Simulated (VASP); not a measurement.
# B15As16 (a cell with a defect) in VASP: a series of runs

B15As16 (a cell with a defect) is run at these levels: PBE; tasks: single point.

All numbers are computed with VASP 6.6.1; they aren't measurements. Logs are shortened: lines on timing, memory, paths and dates and some standing lists are left out, and cuts for length are marked.

## Step 1: The cell of the first run

The cell holds a defect, 31 atoms: a = 8.330 Å, b = 8.330 Å, c = 8.330 Å, α = 109.47°, β = 109.47°, γ = 109.47°.

## Step 2: Single point, PBE, collinear spin

INCAR

```
PREC     = Accurate       # precision mode
ENCUT    = 420            # plane-wave cutoff, eV
EDIFF    = 1E-6           # SCF threshold, eV
ISMEAR   = -1             # smearing method
SIGMA    = 0.01           # smearing width, eV
LREAL    = Auto         
LASPH    = T              # aspherical terms in the spheres
NELM     = 200            # most SCF steps
ALGO     = Normal         # electronic algorithm
ISIF     = 2              # what is computed and relaxed
LWAVE    = F              # write WAVECAR
LCHARG   = F              # write CHGCAR
ISPIN    = 2              # spin polarisation
MAGMOM   = 0.04 0.03 0.02 0.03 0.03 0.06 0.03 0.06 0.02 0.02 0.02 0.03 0.06 0.03 0.06 0.02 0.02 0.01 0.01 0.02 0.1 0.01 0.01 0.01 0.01 0.09 0.09 0.01 0.01 0.1 0.02 # initial moments
LORBIT   = 11             # projections on sites
NUPDOWN  = 2.0            # fixed moment
GGA      = PE             # functional
NELECT   = 126.0        
NBANDS   = 88             # bands
GGA_COMPAT= F
```

KPOINTS

```
regular mesh
0
Gamma
  1 1 1
```

POSCAR

```
B15As16
1.0
   -4.8093417967      4.8093417967     -4.8093417967
    4.8093417967      4.8093417967      4.8093417967
    4.8093417967     -4.8093417967     -4.8093417967
B As
15 16
Direct
    0.0006928017      0.0000645163      0.7498754313
   -0.0020608758      0.2470862224      0.4978305593
    0.0007062373      0.5001192983      0.2498718624
    0.0032575910      0.7507053470     -0.0003639431
    0.2474158825     -0.0027069257      0.4976596819
    0.2526532014      0.2521361783      0.2550883432
    0.2503944416      0.4992135623      0.0024855996
    0.2541275420      0.7485265079      0.7499526455
    0.5007060514      0.0003240741      0.2500898278
    0.4996995677      0.2496851326      0.0025511186
    0.5015602444      0.7538189794      0.5005000687
    0.7508364805      0.0030113882     -0.0007842739
    0.7486811303      0.2532889605      0.7499751286
    0.7537335039      0.5010367446      0.5002107128
    0.7471466342      0.7466890403      0.2448223752
    0.0017887681      0.0015203563      0.0017470766
   -0.0006226405      0.2507168469      0.7501568836
    0.0026499403      0.4997536238      0.4995411267
   -0.0013851178      0.7477677175      0.2476004139
    0.2513336399     -0.0013688427      0.7500533862
    0.2498923593      0.2491440612      0.5052720378
    0.2509378642      0.5008652610      0.2523144639
    0.2529998530      0.7499946981      0.0003619218
    0.5000875374      0.0018853471      0.4994495278
    0.5011722415      0.2501588566      0.2521251104
    0.4943260816      0.4933419041     -0.0067543021
    0.5070388468      0.7497985514      0.7495231090
    0.7483401210     -0.0017563892      0.2474006981
    0.7504037394      0.2523118887      0.0004252365
    0.7516787143      0.5060471757      0.7497148611
    0.7499645836      0.7496377414      0.4979355567
```

Potentials or basis: VASP PAW PBE potentials, release 64 (B, As).

Run with:

```sh
$ cat potpaw_PBE.64/B/POTCAR potpaw_PBE.64/As/POTCAR > POTCAR
$ mpirun -np 1 vasp_gam > vasp.out
```

OUTCAR:

```text
PREC = Accurate
   ENCUT = 420
   EDIFF = 1E-6
   ISMEAR = -1
   LREAL = Auto
   LASPH = T
   NELM = 200
   ISIF = 2
   ISPIN = 2
   LORBIT = 11
   NUPDOWN = 2.0
   GGA = PE
   NELECT = 126.0

 ion  position               nearest neighbor table
   1  0.001  0.000  0.750-  17 2.09  16 2.09  31 2.09  20 2.09
   2  0.998  0.247  0.498-  21 2.07  28 2.08  18 2.09  17 2.09
   3  0.001  0.500  0.250-  19 2.08  18 2.08  22 2.08  29 2.08
   4  0.003  0.751  1.000-  30 2.07  23 2.08  19 2.09  16 2.09
   5  0.247  0.997  0.498-  21 2.07  19 2.08  24 2.09  20 2.09
   6  0.253  0.252  0.255-  25 2.08  22 2.08  16 2.10  21 2.10
[... 12 lines left out ...]
  19  0.999  0.748  0.248-   3 2.08   5 2.08  15 2.08   4 2.09
  20  0.251  0.999  0.750-  10 2.09   5 2.09   8 2.09   1 2.09
  21  0.250  0.249  0.505-   5 2.07   2 2.07   6 2.10
  22  0.251  0.501  0.252-   7 2.08   3 2.08   6 2.08  11 2.09
  23  0.253  0.750  0.000-   9 2.08   4 2.08   8 2.09   7 2.09
  24  0.500  0.002  0.499-  11 2.07   9 2.07  13 2.08   5 2.09
  25  0.501  0.250  0.252-  10 2.07   9 2.07   6 2.08  14 2.09
  26  0.494  0.493  0.993-  10 2.07   7 2.07  15 2.10
  27  0.507  0.750  0.750-  11 2.07  12 2.07   8 2.10
  28  0.748  0.998  0.247-   9 2.08   2 2.08  15 2.09  12 2.09
  29  0.750  0.252  0.000-  12 2.07   3 2.08  13 2.08  10 2.09
  30  0.752  0.506  0.750-  14 2.07   4 2.07  13 2.10
  31  0.750  0.750  0.498-  14 2.09  11 2.09   1 2.09  15 2.09

  LATTYP: Found a body centered cubic cell.
 ALAT       =     9.6186835934

  Lattice vectors:

 A1 = (  -4.8093417967,   4.8093417967,  -4.8093417967)
 A2 = (   4.8093417967,   4.8093417967,   4.8093417967)
 A3 = (   4.8093417967,  -4.8093417967,  -4.8093417967)

Analysis of symmetry for initial positions (statically):
=====================================================================
 Subroutine PRICEL returns:
 Original cell was already a primitive cell.

 Routine SETGRP: Setting up the symmetry group for a
 body centered cubic supercell.

 Subroutine GETGRP returns: Found  1 space group operations
 (whereof  1 operations were pure point group operations)
 out of a pool of 48 trial point group operations.

The static configuration has the point symmetry C_1 .

Analysis of symmetry for dynamics (positions and initial velocities):
=====================================================================
 Subroutine PRICEL returns:
 Original cell was already a primitive cell.

 Routine SETGRP: Setting up the symmetry group for a
[... 195 lines left out ...]
  ---------------------------------------------------
  ext. energy  EPLUGINS =         0.00000000
  ---------------------------------------------------
  free energy    TOTEN  =      -163.26609622 eV

  energy without entropy =     -163.26584622  energy(sigma->0) =     -163.26597122

 E-fermi :   6.5681     XC(G=0): -10.4257

 val. band max:        6.5037877876   @ k =   0.0000   0.0000   0.0000
 cond. band min:       6.6389849347   @ k =   0.0000   0.0000   0.0000
 fundamental gap:      0.1351971471
 Fermi energy:         6.6541848924

 spin component 1

 k-point     1 :       0.0000    0.0000    0.0000
  band No.  band energies     occupation
      1      -9.4697      1.00000
      2      -7.1978      1.00000
      3      -7.1782      1.00000
      4      -7.1535      1.00000
      5      -7.1519      1.00000
      6      -7.1502      1.00000
[... 67 lines left out ...]
     74       9.0843      0.00000
     75       9.0849      0.00000
 Fermi energy:         6.5681064309

 spin component 2

 k-point     1 :       0.0000    0.0000    0.0000
  band No.  band energies     occupation
      1      -9.4145      1.00000
      2      -7.1629      1.00000
      3      -7.1295      1.00000
      4      -7.1091      1.00000
      5      -7.1065      1.00000
      6      -7.1041      1.00000
[... 67 lines left out ...]
     74       9.1175      0.00000
     75       9.1179      0.00000
 [bands above 75 left out]

------------------------ aborting loop because EDIFF is reached ----------------------------------------

  FORCE on cell =-STRESS in cart. coord.  units (eV):
  Direction    XX          YY          ZZ          XY          YZ          ZX
  --------------------------------------------------------------------------------------
  -------------------------------------------------------------------------------------
  Total       12.1104319     20.7552326     12.1585201      0.0579279      0.4674464      0.0201609
  in kB       43.6067070     74.7345229     43.7798611      0.2085843      1.6831604      0.0725944
  external PRESSURE =      54.0403637 kB  Pullay stress =       0.0000000 kB

 VOLUME and BASIS-vectors are now :
 -----------------------------------------------------------------------------
  energy-cutoff  :      420.00
  volume of cell :      444.96
      direct lattice vectors                 reciprocal lattice vectors
    -4.809341797  4.809341797 -4.809341797     0.000000000  0.103964330 -0.103964330
     4.809341797  4.809341797  4.809341797     0.103964330  0.103964330  0.000000000
     4.809341797 -4.809341797 -4.809341797     0.103964330  0.000000000 -0.103964330

 POSITION                                       TOTAL-FORCE (eV/Angst)
 -----------------------------------------------------------------------------------
      3.60339     -3.60277     -3.60943         0.009992     -0.002394     -0.000654
     -1.21687      3.59352     -6.00535         0.071337     -0.084004      0.014567
      3.60357      1.20692      1.20013         0.007369     -0.003060      0.006946
      8.40232     -1.18153     -1.21286         0.063297      0.089285     -0.012497
      5.99983      3.59282      1.21300         0.001254     -0.091161     -0.056639
      1.22432      1.20090     -1.22929         0.037909      0.086741     -0.017440
[... 23 lines left out ...]
      2.42431      2.44320     -4.78696         0.152045     -0.296262      0.171359
      2.39317      4.81736     -2.39631         0.036124     -0.001647     -0.047870
 -----------------------------------------------------------------------------------
    total drift:                                0.018354     -0.001415      0.004017

  FREE ENERGIE OF THE ION-ELECTRON SYSTEM (eV)
  ---------------------------------------------------
  free  energy   TOTEN  =      -163.2660962162 eV

  energy  without entropy=     -163.2658462185  energy(sigma->0) =     -163.26597122

 total charge

# of ion       s       p       d       tot
------------------------------------------
    1        0.647   1.169   0.000   1.816
    2        0.644   1.188   0.000   1.831
    3        0.646   1.199   0.000   1.845
    4        0.644   1.188   0.000   1.831
    5        0.643   1.190   0.000   1.833
    6        0.643   1.169   0.000   1.813
[... 23 lines left out ...]
   30        1.214   1.598   0.064   2.876
   31        1.171   1.655   0.085   2.911
--------------------------------------------------
tot         28.545  44.113   1.299  73.957

 magnetization (x)

# of ion       s       p       d       tot
------------------------------------------
    1        0.001   0.032   0.000   0.034
    2        0.001   0.023   0.000   0.024
    3        0.000   0.015   0.000   0.015
    4        0.001   0.023   0.000   0.024
    5        0.001   0.021   0.000   0.022
    6        0.004   0.046   0.000   0.049
[... 23 lines left out ...]
   30        0.021   0.127   0.003   0.150
   31       -0.001   0.023   0.005   0.027
--------------------------------------------------
tot          0.116   1.106   0.062   1.283
```

OSZICAR:

```text
N       E                     dE             d eps       ncg     rms          rms(c)
DAV:   1     0.747397666476E+03    0.74740E+03   -0.52330E+04   352   0.110E+03
DAV:   2    -0.907595514727E+02   -0.83816E+03   -0.77206E+03   496   0.226E+02
DAV:   3    -0.171163060495E+03   -0.80404E+02   -0.78616E+02   424   0.702E+01
DAV:   4    -0.173280968822E+03   -0.21179E+01   -0.20877E+01   424   0.115E+01
DAV:   5    -0.173326638196E+03   -0.45669E-01   -0.45577E-01   424   0.149E+00    0.194E+01
DAV:   6    -0.164152675270E+03    0.91740E+01   -0.22350E+01   416   0.105E+01    0.953E+00
DAV:   7    -0.163376354785E+03    0.77632E+00   -0.33879E+00   432   0.422E+00    0.391E+00
DAV:   8    -0.163255242740E+03    0.12111E+00   -0.32329E-01   400   0.153E+00    0.177E+00
DAV:   9    -0.163261522276E+03   -0.62795E-02   -0.38935E-02   416   0.551E-01    0.513E-01
DAV:  10    -0.163263734396E+03   -0.22121E-02   -0.67480E-03   448   0.225E-01    0.226E-01
DAV:  11    -0.163265582896E+03   -0.18485E-02   -0.54159E-03   408   0.143E-01    0.123E-01
DAV:  12    -0.163265704422E+03   -0.12153E-03   -0.50543E-04   408   0.694E-02    0.747E-02
DAV:  13    -0.163266063409E+03   -0.35899E-03   -0.13954E-03   432   0.692E-02    0.580E-02
DAV:  14    -0.163266067622E+03   -0.42125E-05   -0.32953E-04   424   0.432E-02    0.195E-02
DAV:  15    -0.163266092661E+03   -0.25039E-04   -0.60869E-05   400   0.202E-02    0.121E-02
DAV:  16    -0.163266095528E+03   -0.28667E-05   -0.95486E-06   376   0.690E-03    0.535E-03
DAV:  17    -0.163266096216E+03   -0.68827E-06   -0.18109E-06   280   0.416E-03
   1 F= -.16326610E+03 E0= -.16326597E+03  d E =-.249998E-03  mag=     2.0000
```

stdout:

```text
POSCAR found type information on POSCAR B As
 POSCAR found :  2 types and      31 ions
 scaLAPACK will be used
 LDA part: xc-table for (Slater+PW92), standard interpolation
 POSCAR, INCAR and KPOINTS ok, starting setup
 FFT: planning ... GRIDC
 FFT: planning ... GRID_SOFT
 FFT: planning ... GRID
 WAVECAR not read
 entering main loop
 the old and the new charge density differ
 old charge density:   125.00000 new  126.00000
    0.194E+01
```

Run time: 7 min. Hardware: 1 thread of Intel Xeon 8259CL, shared host; peak memory 0.53 GiB.

What came out:

```yaml
Free_energy: -163.2661 eV
Largest_force: 0.375 eV/Å
Net_moment: 2.00 μB per cell
Site_moments: B +0.03, +0.02, +0.01, +0.05 (each value once); As +0.03, +0.02, +0.15, +0.14, +0.13 (each value once) μB
Valence_electrons_inside_the_program's_atomic_spheres: B 1.82, 1.83, 1.84, 1.81 (each value once); As 2.91, 2.92, 2.88 (each value once)
```

Forces in eV/Å, atoms in the order of the input:
```
B    0.010 -0.002 -0.001
B    0.071 -0.084  0.015
B    0.007 -0.003  0.007
B    0.063  0.089 -0.012
B    0.001 -0.091 -0.057
B    0.038  0.087 -0.017
B    0.027 -0.084  0.082
B   -0.015 -0.128 -0.027
B    0.032 -0.001  0.002
B   -0.059 -0.093 -0.014
B   -0.066  0.096  0.022
B    0.031  0.089 -0.079
B    0.038 -0.096  0.024
B    0.001  0.092  0.053
B   -0.011  0.120  0.026
As  -0.055  0.002  0.034
As  -0.059  0.013 -0.040
As  -0.065  0.068 -0.077
As  -0.076 -0.071  0.069
As   0.047  0.012  0.059
As   0.147  0.300 -0.166
As   0.064 -0.093 -0.087
As  -0.098  0.077 -0.057
As   0.053  0.089  0.073
As   0.060 -0.089 -0.079
As  -0.167  0.284  0.167
As  -0.166 -0.288 -0.173
As  -0.103 -0.089  0.061
As   0.062  0.093  0.070
As   0.152 -0.296  0.171
As   0.036 -0.002 -0.048
```

Caveat: the k points lie up to 0.92 Å⁻¹ apart; the cell carries a net charge on a neutralising background, which shifts energy and pressure; the cell is charged against a uniform background, so pressure and absolute levels hang on convention; the total moment is fixed, so each spin has its own Fermi level.

## Step 3: Single point, PBE, collinear spin

INCAR

```
SYSTEM = B15As16
  PREC = Accurate
  ENCUT = 420
  EDIFF = 1E-6
  ISMEAR = -1
  SIGMA = 0.01
  LREAL = Auto
  LASPH = .TRUE.
  NELM = 200
  ALGO = Normal
  ISIF = 2
  LWAVE = .FALSE.
  LCHARG = .FALSE.
  ISPIN = 2
  MAGMOM = 0.02 0 0.02 -0.01 0 0 0.04 0.04 0.02 0.04 0.04 -0.01 0.04 0.04 -0.01 -0.01 0.02 0.02 -0.01 0.02 -0.12 0.02 0.01 0.02 0.02 0.1 0.1 -0.01 0.01 0.1 0.01
  LORBIT = 11
  NUPDOWN = 1.0
  GGA = PE
  NBANDS = 88
  GGA_COMPAT = .FALSE.
```

KPOINTS

```
Automatic mesh
0
G
  1 1 1
  0 0 0
```

POSCAR

```
B15As16
1.0
   -4.8093417967      4.8093417967     -4.8093417967
    4.8093417967      4.8093417967      4.8093417967
    4.8093417967     -4.8093417967     -4.8093417967
B As
15 16
Direct
   -0.0002003971      0.0000852597      0.7493403296
   -0.0012665359      0.2497658781      0.4991660437
   -0.0002046965      0.4999369463      0.2494841865
    0.0002972275      0.7501628509     -0.0004344412
    0.2494640109     -0.0009984128      0.4991508885
    0.2494675643      0.2497520283      0.2484052260
    0.2499209850      0.5002322096     -0.0001879554
    0.2499274138      0.7504120074      0.7496297964
    0.4996495391      0.0000851941      0.2494897287
    0.4999425830      0.2502050733     -0.0001998607
    0.4999446040      0.7503990034      0.4996114325
    0.7498746171      0.0006022731     -0.0004368289
    0.7501212764      0.2502079757      0.7496336545
    0.7501204565      0.5002318606      0.4996058550
    0.7498745236      0.7501644923      0.2500043009
   -0.0013672493     -0.0010789648     -0.0017798902
    0.0008455099      0.2503148132      0.7496967004
    0.0008399847      0.5002944391      0.4997107014
   -0.0013679613      0.7488178150      0.2483232221
    0.2500250262      0.0011268853      0.7496944626
    0.2423487893      0.2426217558      0.4920278687
    0.2500257493      0.5002992641      0.2505315972
    0.2506748299      0.7499864650     -0.0006143145
    0.5000077891      0.0011143020      0.4997159584
    0.5000125937      0.2503137185      0.2505202507
    0.5001167212      0.5004059917      0.0024353916
    0.5001293410      0.7530066501      0.7498127944
    0.7485439967     -0.0010688818      0.2483287650
    0.7496989519      0.2509638113     -0.0006084121
    0.7527407582      0.5004039034      0.7497991255
    0.7497007012      0.7499915299      0.5003752274
```

Potentials or basis: VASP PAW PBE potentials, release 64 (B, As).

Run with:

```sh
$ cat potpaw_PBE.64/B/POTCAR potpaw_PBE.64/As/POTCAR > POTCAR
$ mpirun -np 1 vasp_gam > vasp.out
```

Wall time 8 min (1 thread of Intel Xeon 8259CL, shared host); peak memory 0.53 GiB.

Results (log left out):

```yaml
Free_energy: -169.7055 eV
Pressure: 1.7 GPa
Largest_force: 0.537 eV/Å
Net_moment: 1.00 μB per cell
Site_moments: B +0.01, -0.00, -0.01, +0.04 (each value once); As -0.01, +0.02, -0.18, +0.01, +0.16 (each value once) μB
Valence_electrons_inside_the_program's_atomic_spheres: B 1.83, 1.82 (each value once); As 2.90, 2.86, 2.85 (each value once)
```

Forces on the atoms (eV/Å):
```
B    0.000 -0.015 -0.001
B    0.024 -0.016  0.014
B   -0.001  0.001  0.014
B    0.046  0.018 -0.018
B   -0.017 -0.016 -0.026
B   -0.016  0.025  0.014
B    0.023 -0.016  0.047
B    0.023 -0.048  0.015
B   -0.016  0.001 -0.001
B   -0.048 -0.016 -0.024
B   -0.048  0.024  0.015
B    0.016  0.017 -0.050
B   -0.017 -0.047 -0.024
B   -0.017  0.024  0.047
B    0.016  0.048 -0.018
As  -0.071 -0.082  0.075
As  -0.062  0.101 -0.059
As  -0.062  0.070 -0.094
As  -0.074 -0.073  0.084
As   0.061  0.096  0.062
As   0.309  0.307 -0.313
As   0.075 -0.059 -0.098
As  -0.092  0.069 -0.060
As   0.094  0.065  0.062
As   0.109 -0.061 -0.062
As  -0.290  0.273  0.286
As  -0.289 -0.294 -0.277
As  -0.082 -0.073  0.075
As   0.063  0.065  0.092
As   0.273 -0.293  0.289
As   0.072 -0.096 -0.063
```

Stress tensor (GPa, compression positive):
```
 1.66  0.06 -0.06
 0.06  1.65 -0.05
-0.06 -0.05  1.65
```

Caveat: the k points lie up to 0.92 Å⁻¹ apart; the total moment is fixed, so each spin has its own Fermi level.

[end of part 1 of 2]
